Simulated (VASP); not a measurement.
Wanted: the native input for a VASP 6.6.1 run.

```
Task                   : single point
Functional             : PBE
Potentials or basis    : VASP PAW PBE potentials, release 64 (Ir)
Cutoff                 : 500 eV
k mesh                 : 18 × 18 × 18
Occupations            : methfessel-paxton, width 0.2 eV
Spin                   : no spin polarisation
Dipole correction      : no
Further INCAR settings : ALGO = Normal; EDIFF = 1e-06; NBANDS = 10
```

The structure of Ir lies in POSCAR:

```
Ir
1.0
    0.0000000000      1.9352439384      1.9352439384
    1.9352439384      0.0000000000      1.9352439384
    1.9352439384      1.9352439384      0.0000000000
Ir
1
Direct
    0.0000000000      0.0000000000      0.0000000000
```

The input as run:

INCAR

```
SYSTEM = Ir
PREC = Accurate ; ENCUT = 500
EDIFF = 1E-6 ; ISMEAR = 1
SIGMA = 0.2 ; LREAL = .FALSE.
LASPH = .TRUE. ; NELM = 120
ALGO = Normal ; ISIF = 2
LWAVE = .FALSE. ; LCHARG = .TRUE.
GGA = PE ; LELF = .TRUE.
LVHAR = .TRUE. ; NBANDS = 10
GGA_COMPAT = .FALSE.
```

KPOINTS

```
Automatic mesh
0
G
  18 18 18
  0 0 0
```

Potentials or basis: VASP PAW PBE potentials, release 64 (Ir).

The run is started by

```bash
$ cat potpaw_PBE.64/Ir/POTCAR > POTCAR
$ mpirun -np 1 vasp_std > vasp.out
```

Results of the run:

```yaml
Pressure: 0.5 GPa
Band_gap_on_the_k_mesh: zero (an odd number of electrons rules out a gap without spin polarisation)
```

Caveat: spin-orbit coupling is left out, which moves the levels of the heavy elements.

It took 19 s on 1 thread of Intel Xeon 8481C, with other jobs on the host, peak memory 0.15 GiB.
